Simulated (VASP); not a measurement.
## Ga24BN24Cl3: single point with PBE+D3(BJ)

The system is Ga24BN24Cl3, a slab with vacuum.

```
Ga N B Cl
1.0
     9.56700    0.00000    0.00000
     0.00000   10.37000    0.00000
     0.00000    0.00000   19.18234
Ga N B Cl
24 24 1 3
Direct
  0.16667 0.00000 0.13033
  0.00000 0.25000 0.17832
  0.00336 0.00421 0.28045
  0.16785 0.26731 0.31128
  0.16667 0.50000 0.13033
  0.00000 0.75000 0.17832
  0.00025 0.50286 0.28199
  0.16796 0.76652 0.31231
  0.50000 0.00000 0.13033
  0.33333 0.25000 0.17832
  0.33128 0.00512 0.27822
  0.49736 0.26530 0.31724
  0.50000 0.50000 0.13033
  0.33333 0.75000 0.17832
  0.33363 0.50363 0.28089
  0.49587 0.75538 0.32291
  0.83333 0.00000 0.13033
  0.66667 0.25000 0.17832
  0.67298 0.00567 0.27741
  0.83267 0.26753 0.31204
  0.83333 0.50000 0.13033
  0.66667 0.75000 0.17832
  0.66547 0.50298 0.28218
  0.83283 0.76568 0.31137
  0.16667 0.18850 0.13033
  0.00000 0.43850 0.17832
  0.00005 0.18972 0.28101
  0.16748 0.44208 0.32204
  0.16667 0.68850 0.13033
  0.00000 0.93850 0.17832
  0.00061 0.68863 0.28133
  0.16928 0.94206 0.32110
  0.50000 0.18850 0.13033
  0.33333 0.43850 0.17832
  0.33400 0.18981 0.27790
  0.49892 0.44211 0.32289
  0.50000 0.68850 0.13033
  0.33333 0.93850 0.17832
  0.33403 0.69067 0.27846
  0.50429 0.94449 0.32592
  0.83333 0.18850 0.13033
  0.66667 0.43850 0.17832
  0.66462 0.19000 0.28156
  0.83300 0.44244 0.32227
  0.83333 0.68850 0.13033
  0.66667 0.93850 0.17832
  0.66285 0.69039 0.28287
  0.83624 0.94079 0.31712
  0.50818 0.96789 0.40216
  0.40939 0.79043 0.43832
  0.67025 0.95931 0.45114
  0.40942 0.11246 0.43401
```

```yaml
Program: VASP 6.6.1
Task: single point
Functional: PBE
Dispersion: D3(BJ)
Potentials_or_basis: VASP PAW PBE potentials, release 64 (Ga_d, N, B, Cl)
Cutoff: 520 eV
k_mesh: 1 × 1 × 1
Occupations: gaussian, width 0.03 eV
Spin: no spin polarisation
```

```
Largest force              : 2.432 eV/Å
Band gap on the k mesh     : 0.81 eV
Dispersion energy per atom : -0.163 eV
```

Forces on the atoms (eV/Å):
```
Ga  -0.169  1.733  1.649
Ga   0.041 -0.824 -1.560
Ga  -0.004 -0.005  0.028
Ga  -0.001  0.023  0.005
Ga   0.019  1.650  1.769
Ga   0.074 -0.923 -1.501
Ga   0.002 -0.001  0.022
Ga  -0.003  0.020 -0.001
Ga  -0.036  1.797  1.559
Ga   0.075 -0.744 -1.607
Ga  -0.016  0.001  0.016
Ga   0.000  0.025  0.001
Ga  -0.013  1.650  1.762
Ga   0.098 -1.044 -1.495
Ga   0.002 -0.002  0.024
Ga  -0.013 -0.012  0.003
Ga   0.207  1.704  1.723
Ga  -0.152 -0.731 -1.441
Ga   0.019 -0.002  0.011
Ga   0.000  0.021  0.005
Ga  -0.006  1.575  1.829
Ga  -0.222 -1.062 -1.322
Ga  -0.003 -0.004  0.024
Ga  -0.001  0.025  0.003
N   -0.029 -0.599  0.527
N   -0.026 -0.258 -0.867
N   -0.002 -0.008  0.017
N   -0.002 -0.019 -0.015
N   -0.064 -0.464  0.551
N    0.065 -0.275 -1.020
N    0.001 -0.003  0.018
N    0.003 -0.019 -0.011
N    0.072 -0.650  0.513
N    0.006 -0.250 -0.934
N    0.000 -0.005  0.011
N    0.001 -0.013 -0.013
N    0.081 -0.435  0.542
N    0.273 -0.297 -0.599
N   -0.004 -0.001  0.014
N    0.000  0.010 -0.017
N   -0.052 -0.599  0.599
N    0.010 -0.231 -0.823
N    0.000 -0.007  0.018
N    0.001 -0.019 -0.014
N   -0.036 -0.409  0.663
N   -0.217 -0.298 -0.685
N    0.008 -0.001  0.016
N   -0.002 -0.024 -0.016
B    0.035  0.034  0.064
Cl   0.018 -0.002 -0.006
Cl  -0.056  0.013 -0.028
Cl   0.017 -0.041 -0.011
```

Levels at points of the mesh, in eV from the valence-band top:
```tsv
k point	band 224	band 225	band 226	band 227	band 228	band 229	band 230	band 231	band 232	band 233
(0.00, 0.00, 0.00)	-0.38	-0.31	-0.27	-0.24	0.00	0.81	1.60	1.85	1.89	1.96
```

Wall time 27 min on 1 thread of AMD EPYC 7R13 Processor (Zen 3), with other jobs on the host, peak memory 1.5 GiB.

Caveat: the k points lie up to 0.66 Å⁻¹ apart; there is no dipole correction, which matters where the two faces differ.
